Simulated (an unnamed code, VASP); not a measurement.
**TaF3 in VASP and in the unnamed code**

The input INCAR:

```
SYSTEM = TaF3
ALGO = Normal
EDIFF = 1E-6
EDIFFG = -0.01
ENCUT = 600
GGA = PE
IBRION = 2
ISIF = 3
ISMEAR = -1
LASPH = .True.
LCHARG = .False.
LDAU = .True.
LDAUJ = 0 0
LDAUL = 2 -1
LDAUPRINT = 1
LDAUTYPE = 2
LDAUU = 6 0
LMAXMIX = 4
LREAL = .False.
LWAVE = .False.
NELM = 150
NSW = 60
PREC = Accurate
SIGMA = 0.05
```

File KPOINTS:

```
k-points
0
Gamma
  7 7 7
  0 0 0
```

File POSCAR:

```
TaF3
1.0
    3.9012000000      0.0000000000      0.0000000000
    0.0000000000      3.9012000000      0.0000000000
    0.0000000000      0.0000000000      3.9012000000
Ta F
1 3
Direct
    0.0000000000      0.0000000000      0.0000000000
    0.0000000000      0.0000000000      0.5000000000
    0.0000000000      0.5000000000      0.0000000000
    0.5000000000      0.0000000000      0.0000000000
```

input.yaml

```yaml
crystal:
  lattice:
    - [3.9012, 0.0, 0.0]
    - [0.0, 3.9012, 0.0]
    - [0.0, 0.0, 3.9012]
  atoms:
    - { symbol: Ta, position: [0.0, 0.0, 0.0] }
    - { symbol: F, position: [0.0, 0.0, 0.5] }
    - { symbol: F, position: [0.0, 0.5, 0.0] }
    - { symbol: F, position: [0.5, 0.0, 0.0] }
hamiltonian:
  xc: pbe
  pseudopotentials: { kind: paw }
  hubbard: { sites: [{ species: Ta, l: d, u_eff: 6.0 }] }
kpoints:
  mp_grid: { grid: [7, 7, 7] }
scf:
  occupations: { method: fermi_dirac, width: 0.05 }
output:
  forces: true
  stress: true
  eigenvalues: true
  write_density: true
  write_potential: true
  elf: true
  volumetric_format: npy
relax:
  f_tol: 0.01
  max_steps: 40
  cell: { stress_tol: 0.05 }
```

Alike in both runs: task relaxation of cell and atoms; functional PBE; k mesh 7 × 7 × 7; occupations fermi-dirac, width 0.05 eV; no spin polarisation; Hubbard terms Ta d U = 6.0 eV.

|  | VASP | unnamed code |
| --- | --- | --- |
| version | VASP 6.6.1 | unnamed code |
| potentials or method | VASP PAW PBE potentials, release 64 (Ta_pv, F) | unnamed-code PAW |
| plane-wave cutoff (eV) | 600 | 420 |
| valence electrons in the cell | 32 | 34 |

|  | VASP | unnamed code | unnamed code less VASP |
| --- | --- | --- | --- |
| gap on the k mesh at the Fermi level, each at its own relaxed structure (eV) | none | none | - |
| relaxed volume (Å³/atom) | 18.45 | 18.03 | -0.422 |
| relaxed length of the cell vector where the two differ most in proportion (Å) | 4.195 | 4.163 | -0.0322 |

The programs project onto different local orbitals, so the same U acts differently, and such runs can settle in different states. A gap of «none» marks a metal or a gap that the smearing closes. VASP's potentials hold 32 valence electrons a cell and the unnamed code's 34, so a difference there can come from the potentials and not from the codes.

Spin-orbit coupling is off throughout. Noted on VASP's run: the volume moved by over 15 %. Noted on the unnamed code's run: the volume moved by over 15 %; the plane-wave basis is chosen anew once the cell has moved, so the energies of steps on either side of that aren't comparable.

Cost of the runs:

- unnamed code: 14 s of wall time on 2 threads of an Arm Neoverse V1, started by `dft run input.yaml --threads 2 --pin off --max-ram 5632MiB --backend cpu --events-out ev --progress --plain --runs-dir out`.

Each time is that of a single run on a host shared with other jobs, which can slow it. The unnamed code's time covers its whole relaxation, of 10 steps. The unnamed code was a development build. These times show the scale of the cost.
